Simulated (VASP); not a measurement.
# PbSe (P4/nmm) in VASP: further runs

Runs on PbSe. Level: PBEsol. Tasks: single point.

Program: VASP 6.6.1. These are calculated values, not measurements. Logs are shortened: lines on timing, memory, paths and dates and some standing lists are left out, and cuts for length are marked.

## (1) The cell of the first run

Symmetry: P4/nmm, No. 129, tetragonal system. The conventional cell has a = 5.209 Å, b = 5.209 Å, c = 3.887 Å, α = 90.00°, β = 90.00°, γ = 90.00°. Pb (site symmetry 4mm) has 8 Se at 2.97 to 3.59 Å and 6 Pb at 3.83 to 3.89 Å within 3.9 Å. Se (site symmetry -4m2) has 8 Pb at 2.97 to 3.59 Å and 6 Se at 3.68 to 3.89 Å within 3.9 Å.

## (2) Single point, PBEsol (26.37 Å³/atom)

The input, INCAR:

```
PREC     = Accurate       # precision mode
ENCUT    = 520            # plane-wave cutoff, eV
EDIFF    = 1E-7           # SCF threshold, eV
ISMEAR   = 0              # smearing method
SIGMA    = 0.05           # smearing width, eV
LREAL    = False          # projectors in reciprocal space
LASPH    = True           # aspherical terms in the spheres
NELM     = 60             # most SCF steps
ALGO     = Normal         # electronic algorithm
ISIF     = 2              # what is computed and relaxed
LWAVE    = False          # write WAVECAR
LCHARG   = False          # write CHGCAR
GGA      = PS             # functional
NBANDS   = 28             # bands
```

The input, KPOINTS:

```
Automatic mesh
0
Gamma
  6 6 8
```

The input, POSCAR:

```
PbSe
1.0
    5.2088318050      0.0000000000      0.0000000000
    0.0000000000      5.2088318050      0.0000000000
    0.0000000000      0.0000000000      3.8874186351
Pb Se
2 2
Direct
    0.5000000000      0.0000000000      0.3649011108
    0.0000000000      0.5000000000      0.6350988892
    0.0000000000      0.0000000000      0.0000000000
    0.5000000000      0.5000000000      0.0000000000
```

Potentials or basis: VASP PAW PBE potentials, release 64 (Pb_d, Se).

The run is started by

```sh
cat potpaw_PBE.64/Pb_d/POTCAR potpaw_PBE.64/Se/POTCAR > POTCAR
mpirun -np 1 vasp_std > vasp.out
```

OUTCAR:

```text
PREC = Accurate
   ENCUT = 520
   EDIFF = 1E-7
   ISMEAR = 0
   LREAL = False
   LASPH = True
   NELM = 60
   ISIF = 2
   GGA = PS

 ion  position               nearest neighbor table
   1  0.500  0.000  0.365-   3 2.97   4 2.97   4 2.97   3 2.97   2 3.83   2 3.83   2 3.83   2 3.83

   2  0.000  0.500  0.635-   3 2.97   4 2.97   3 2.97   4 2.97   1 3.83   1 3.83   1 3.83   1 3.83

   3  0.000  0.000  0.000-   1 2.97   2 2.97   2 2.97   1 2.97
   4  0.500  0.500  0.000-   1 2.97   2 2.97   1 2.97   2 2.97

  LATTYP: Found a simple tetragonal cell.
 ALAT       =     5.2088318050
 C/A-ratio  =     0.7463129509

  Lattice vectors:

 A1 = (   5.2088318050,   0.0000000000,   0.0000000000)
 A2 = (   0.0000000000,   5.2088318050,   0.0000000000)
 A3 = (   0.0000000000,   0.0000000000,   3.8874186351)

Analysis of symmetry for initial positions (statically):
=====================================================================
 Subroutine PRICEL returns:
 Original cell was already a primitive cell.

 Routine SETGRP: Setting up the symmetry group for a
 simple tetragonal supercell.

 Subroutine GETGRP returns: Found 16 space group operations
 (whereof  8 operations were pure point group operations)
 out of a pool of 16 trial point group operations.

The static configuration has the point symmetry D_2d.
 The point group associated with its full space group is D_4h.

Analysis of symmetry for dynamics (positions and initial velocities):
=====================================================================
 Subroutine PRICEL returns:
 Original cell was already a primitive cell.

 Routine SETGRP: Setting up the symmetry group for a
 simple tetragonal supercell.

 Subroutine GETGRP returns: Found 16 space group operations
 (whereof  8 operations were pure point group operations)
 out of a pool of 16 trial point group operations.

The dynamic configuration has the point symmetry D_2d.
 The point group associated with its full space group is D_4h.

 Subroutine INISYM returns: Found 16 space group operations
 (whereof  8 operations are pure point group operations),
 and found     1 'primitive' translations

----------------------------------------------------------------------------------------

                                     Primitive cell

  volume of cell :     105.4732

  direct lattice vectors                    reciprocal lattice vectors
     5.208831805  0.000000000  0.000000000     0.191981626  0.000000000  0.000000000
     0.000000000  5.208831805  0.000000000     0.000000000  0.191981626  0.000000000
     0.000000000  0.000000000  3.887418635     0.000000000  0.000000000  0.257240111

  length of vectors
     5.208831805  5.208831805  3.887418635     0.191981626  0.191981626  0.257240111

  position of ions in fractional coordinates (direct lattice)
     0.500000000  0.000000000  0.364901111
     0.000000000  0.500000000  0.635098889
     0.000000000  0.000000000  0.000000000
     0.500000000  0.500000000  0.000000000

  ion indices of the primitive-cell ions
   primitive index   ion index
                 1           1
                 2           2
                 3           3
                 4           4

----------------------------------------------------------------------------------------

 KPOINTS: Automatic mesh

Automatic generation of k-mesh.
 Grid dimensions read from file:
 generate k-points for:    6    6    8

 Generating k-lattice:

  Cartesian coordinates                     Fractional coordinates (reciprocal lattice)
     0.031996938  0.000000000  0.000000000     0.166666667  0.000000000  0.000000000
     0.000000000  0.031996938  0.000000000     0.000000000  0.166666667  0.000000000
     0.000000000  0.000000000  0.032155014     0.000000000  0.000000000  0.125000000

  Length of vectors
     0.031996938  0.031996938  0.032155014

  Shift w.r.t. Gamma in fractional coordinates (k-lattice)
     0.000000000  0.000000000  0.000000000

 Subroutine IBZKPT returns following result:
 ===========================================

 Found     50 irreducible k-points:

 Following reciprocal coordinates:
            Coordinates               Weight
  0.000000  0.000000  0.000000      1.000000
  0.166667  0.000000  0.000000      4.000000
  0.333333  0.000000  0.000000      4.000000
  0.500000  0.000000  0.000000      2.000000
  0.166667  0.166667  0.000000      4.000000
  0.333333  0.166667  0.000000      8.000000
[... 16 lines left out ...]
  0.333333  0.000000  0.250000      8.000000
  0.500000  0.000000  0.250000      4.000000
 [... further k-points ...]
   k-points           NKPTS =     50   k-points in BZ     NKDIM =     50   number of bands    NBANDS=     28
   number of dos      NEDOS =    301   number of ions     NIONS =      4
   total plane-waves  NPLWV =  48000
   dimension x,y,z NGX =    40 NGY =   40 NGZ =   30
   dimension x,y,z NGXF=    80 NGYF=   80 NGZF=   60
   ions per type =               2   2
   NGX,Y,Z   is equivalent  to a cutoff of  12.77, 12.77, 12.83 a.u.
   NGXF,Y,Z  is equivalent  to a cutoff of  25.53, 25.53, 25.66 a.u.
 SYSTEM =  unknown system
   PREC   = accura    normal or accurate (medium, high low for compatibility)
   ISTART =      0    job   : 0-new  1-cont  2-samecut
   ICHARG =      2    charge: 1-file 2-atom 10-const
   ISPIN  =      1    spin polarized calculation?
   LNONCOLLINEAR =      F non collinear calculations
   LSORBIT =      F    spin-orbit coupling
   LASPH  =      T    aspherical Exc in radial PAW
   ENCUT  =  520.0 eV  38.22 Ry    6.18 a.u.   9.68  9.68  7.23*2*pi/ulx,y,z
   NELM   =     60;   NELMIN=  2; NELMDL= -5     # of ELM steps
   EDIFF  = 0.1E-06   stopping-criterion for ELM
   LREAL  =      F    real-space projection
   EDIFFG = 0.1E-05   stopping-criterion for IOM
   NSW    =      0    number of steps for IOM
   IBRION =     -1    ionic relax: 0-MD 1-quasi-New 2-CG
   NFREE  =      0    steps in history (QN), initial steepest desc. (CG)
   ISIF   =      2    stress and relaxation
   ISYM   =      2    0-nonsym 1-usesym 2-fastsym
   POTIM  = 0.5000    time-step for ionic-motion
   TEBEG  =    0.0;   TEEND  =   0.0 temperature during run
   PSTRESS=    0.0 pullay stress
   NELECT =      40.0000    total number of electrons
   NUPDOWN=      -1.0000    fix difference up-down
   EMIN   =  10.00;   EMAX   =-10.00  energy-range for DOS
   EFERMI =   0.00;   METHOD = LEGACY
   ISMEAR =     0;   SIGMA  =   0.05  broadening in eV -4-tet -1-fermi 0-gaus
   EFERMI_NEDOS =   21; number of points for ismear=-14 and -15
   IALGO  =     38    algorithm
   IMIX   =      4    mixing-type and parameters
     AMIX     =   0.40;   BMIX     =  1.00
     AMIX_MAG =   1.60;   BMIX_MAG =  1.00
  volume/ion in A,a.u.               =      26.37       177.94
  Fermi-wavevector in a.u.,A,eV,Ry     =   1.184989  2.239304 19.105273  1.404198
  Thomas-Fermi vector in A             =   2.321192
   LORBIT       =      0    0 simple, 1 ext, 2 COOP (PROOUT), +10 PAW based schemes
   GGA     = PS    functional components
   LHFCALC =     F    Hartree Fock is set to
   AEXX    =    0.0000 exact exchange contribution
   IVDW    =     0    specifies the selected vdW correction
   LEPSILON=     F    determine dielectric tensor
   LRPA    =     F    only Hartree local field effects (RPA)
 non-spin polarized calculation
 Gauss-broadening in eV      SIGMA  =   0.05
  energy-cutoff  :      520.00
  volume of cell :      105.47
 maximum number of plane-waves:      2867
 NGX is ok and might be reduce to    40

 number of electron      39.9999992 magnetization

 Free energy of the ion-electron system (eV)
  ---------------------------------------------------
  ext. energy  EPLUGINS =         0.00000000
  ---------------------------------------------------
  free energy    TOTEN  =       -17.14669188 eV

  energy without entropy =      -17.14469946  energy(sigma->0) =      -17.14569567

 E-fermi :   5.4640     XC(G=0): -10.1891

 val. band max:        5.4352563695   @ k =   0.3333   0.0000   0.1250
 cond. band min:       5.4698594939   @ k =   0.1667   0.1667   0.3750
 fundamental gap:      0.0346031244
 Fermi energy:         5.4640384384

 k-point     1 :       0.0000    0.0000    0.0000
  band No.  band energies     occupation
      1     -11.2582      2.00000
      2     -11.2051      2.00000
      3     -11.1958      2.00000
      4     -11.1923      2.00000
      5     -11.1318      2.00000
      6     -11.1318      2.00000
[... 20 lines left out ...]
     27      11.3062      0.00000
     28      11.9519      0.00000

 k-point     2 :       0.1667    0.0000    0.0000
  band No.  band energies     occupation
      1     -11.2432      2.00000
      2     -11.2048      2.00000
      3     -11.1953      2.00000
      4     -11.1887      2.00000
      5     -11.1330      2.00000
      6     -11.1298      2.00000
[... 20 lines left out ...]
     27      11.7273      0.00000
     28      12.5549      0.00000

 k-point     3 :       0.3333    0.0000    0.0000
  band No.  band energies     occupation
      1     -11.2048      2.00000
      2     -11.2048      2.00000
      3     -11.2008      2.00000
      4     -11.1703      2.00000
      5     -11.1377      2.00000
      6     -11.1277      2.00000
[... 20 lines left out ...]
     27      12.2579      0.00000
     28      12.9430      0.00000

 k-point     4 :       0.5000    0.0000    0.0000
  band No.  band energies     occupation
      1     -11.2043      2.00000
      2     -11.2043      2.00000
      3     -11.1588      2.00000
      4     -11.1588      2.00000
      5     -11.1497      2.00000
      6     -11.1497      2.00000
[... 578 lines left out ...]
     27      11.7935      0.00000
     28      13.8919      0.00000

 k-point    23 :       0.3333    0.0000    0.2500
  band No.  band energies     occupation
      1     -11.2040      2.00000
      2     -11.1842      2.00000
      3     -11.1842      2.00000
      4     -11.1645      2.00000
      5     -11.1560      2.00000
      6     -11.1317      2.00000
[... 20 lines left out ...]
     27      13.0780      0.00000
     28      13.7938      0.00000

 k-point    24 :       0.5000    0.0000    0.2500
  band No.  band energies     occupation
      1     -11.1974      2.00000
      2     -11.1974      2.00000
      3     -11.1717      2.00000
      4     -11.1717      2.00000
      5     -11.1429      2.00000
      6     -11.1429      2.00000
[... 20 lines left out ...]
     27      14.1920      0.00000
     28      14.1921      0.00000

 [... further k-points ...]

------------------------ aborting loop because EDIFF is reached ----------------------------------------

  FORCE on cell =-STRESS in cart. coord.  units (eV):
  Direction    XX          YY          ZZ          XY          YZ          ZX
  --------------------------------------------------------------------------------------
  -------------------------------------------------------------------------------------
  Total        0.8373373      0.8373373      0.8034796      0.0000000      0.0000000      0.0000000
  in kB       12.7194713     12.7194713     12.2051588      0.0000000      0.0000000      0.0000000
  external PRESSURE =      12.5480338 kB  Pullay stress =       0.0000000 kB

 VOLUME and BASIS-vectors are now :
 -----------------------------------------------------------------------------
  energy-cutoff  :      520.00
  volume of cell :      105.47
      direct lattice vectors                 reciprocal lattice vectors
     5.208831805  0.000000000  0.000000000     0.191981626  0.000000000  0.000000000
     0.000000000  5.208831805  0.000000000     0.000000000  0.191981626  0.000000000
     0.000000000  0.000000000  3.887418635     0.000000000  0.000000000  0.257240111

 POSITION                                       TOTAL-FORCE (eV/Angst)
 -----------------------------------------------------------------------------------
      2.60442      0.00000      1.41852        -0.000000      0.000000      0.008551
      0.00000      2.60442      2.46890         0.000000      0.000000     -0.008551
      0.00000      0.00000      0.00000        -0.000000      0.000000     -0.000000
      2.60442      2.60442      0.00000        -0.000000     -0.000000     -0.000000
 -----------------------------------------------------------------------------------
    total drift:                               -0.000000      0.000000     -0.000000

  FREE ENERGIE OF THE ION-ELECTRON SYSTEM (eV)
  ---------------------------------------------------
  free  energy   TOTEN  =       -17.1466918785 eV

  energy  without entropy=      -17.1446994649  energy(sigma->0) =      -17.14569567
```

It took 1.9 min on 1 thread of Intel Xeon Platinum 8488C (Sapphire Rapids), shared host; peak memory 0.29 GiB.

What came out:

| Property | Result |
| --- | --- |
| Free energy | -17.1467 eV |
| Pressure | 1.3 GPa |
| Largest force | 0.009 eV/Å |
| Band gap on the k mesh | 0.03 eV (least direct gap 0.49 eV) |

Forces on the atoms (eV/Å):
```
Pb   0.000  0.000  0.009
Pb   0.000  0.000 -0.009
Se   0.000  0.000  0.000
Se   0.000  0.000  0.000
```

Caveat: the PAW data sets were made with another functional, which shifts forces and pressure a little; spin-orbit coupling is left out, which moves the levels of the heavy elements. A k mesh can miss the band edges.

(Part 1 of 2 ends here.)
